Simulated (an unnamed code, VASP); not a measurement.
One calculation of Si48H17F, two programs

```
Si H F
1.0
     7.68059    7.68059    0.00000
    -7.68059    7.68059    0.00000
     0.00000    0.00000   23.42765
Si H F
48 17 1
Direct
  0.70015 0.29737 0.40733
  0.82089 0.68025 0.41024
  0.06046 0.94412 0.40887
  0.30636 0.19213 0.43084
  0.96765 0.53632 0.44082
  0.21310 0.78835 0.42358
  0.46204 0.03246 0.44494
  0.55257 0.44500 0.41612
  0.88068 0.39004 0.37688
  0.87723 0.87279 0.37442
  0.13625 0.12697 0.37544
  0.37522 0.36366 0.37710
  0.11449 0.62473 0.37719
  0.37653 0.88945 0.37842
  0.60546 0.11709 0.37882
  0.62814 0.62152 0.37506
  0.00138 0.25246 0.32257
  0.00537 0.74874 0.31276
  0.25102 0.99682 0.31413
  0.49954 0.24874 0.31501
  0.24862 0.49823 0.32390
  0.49854 0.75459 0.32315
  0.74432 0.00190 0.32235
  0.75154 0.49816 0.31312
  0.87348 0.12643 0.26452
  0.87690 0.62510 0.25734
  0.12541 0.87685 0.25683
  0.37489 0.12374 0.25785
  0.12650 0.37478 0.26276
  0.37446 0.62530 0.26503
  0.62526 0.87383 0.26260
  0.62235 0.37473 0.25836
  0.75038 0.24946 0.20298
  0.74929 0.75092 0.20225
  0.99687 0.00326 0.20287
  0.24932 0.25068 0.20233
  0.00269 0.49798 0.20209
  0.25190 0.74813 0.20278
  0.50149 0.99782 0.20217
  0.49721 0.50257 0.20314
  0.87500 0.37500 0.14551
  0.87500 0.87500 0.14551
  0.12500 0.12500 0.14551
  0.37500 0.37500 0.14551
  0.12500 0.62500 0.14551
  0.37500 0.87500 0.14551
  0.62500 0.12500 0.14551
  0.62500 0.62500 0.14551
  0.95163 0.29837 0.10671
  0.79837 0.45163 0.10671
  0.95163 0.79837 0.10671
  0.79837 0.95163 0.10671
  0.20163 0.04837 0.10671
  0.04837 0.20163 0.10671
  0.45163 0.29837 0.10671
  0.29837 0.45163 0.10671
  0.20163 0.54837 0.10671
  0.04837 0.70163 0.10671
  0.45163 0.79837 0.10671
  0.29837 0.95163 0.10671
  0.70163 0.04837 0.10671
  0.54837 0.20163 0.10671
  0.70163 0.54837 0.10671
  0.54837 0.70163 0.10671
  0.25740 0.23593 0.48739
  0.23858 0.75981 0.49084
```

Alike in both runs: task single point; functional LDA; k mesh 1 × 1 × 1; occupations gaussian, width 0.03 eV; no spin polarisation.

```csv
,VASP,unnamed code
version,VASP 6.6.1,unnamed code
potentials or method,"VASP PAW LDA potentials, release 64 (Si, H, F)","scalar-relativistic, plane waves, PAW"
plane-wave cutoff (eV),520,420
valence electrons in the cell,216,216
```

|  | VASP | unnamed code | unnamed code less VASP |
| --- | --- | --- | --- |
| rms of the force components (eV/Å) | 0.099 | 0.109 | +0.0098 |

LDA's correlation is that of Perdew and Zunger in VASP and of Perdew and Wang (1992) in the unnamed code.

The k mesh is coarse, so the values compare programs but aren't converged.

Cost of the runs:

|  | VASP | unnamed code |
| --- | --- | --- |
| wall time | not given | 8.2 s |
| run on | 1 core | 4 threads |
| processor | virtual AMD Turin | AMD EPYC 7R13 (Zen 3) |
| GPUs | none | 1 NVIDIA H100 GPU |
| launch command | `mpirun -np 1 vasp_gam > vasp.out` | not recorded |

Each run was timed once on a host shared with other jobs, which can slow it. A time includes anything else that the run computed. The unnamed code was a development build.
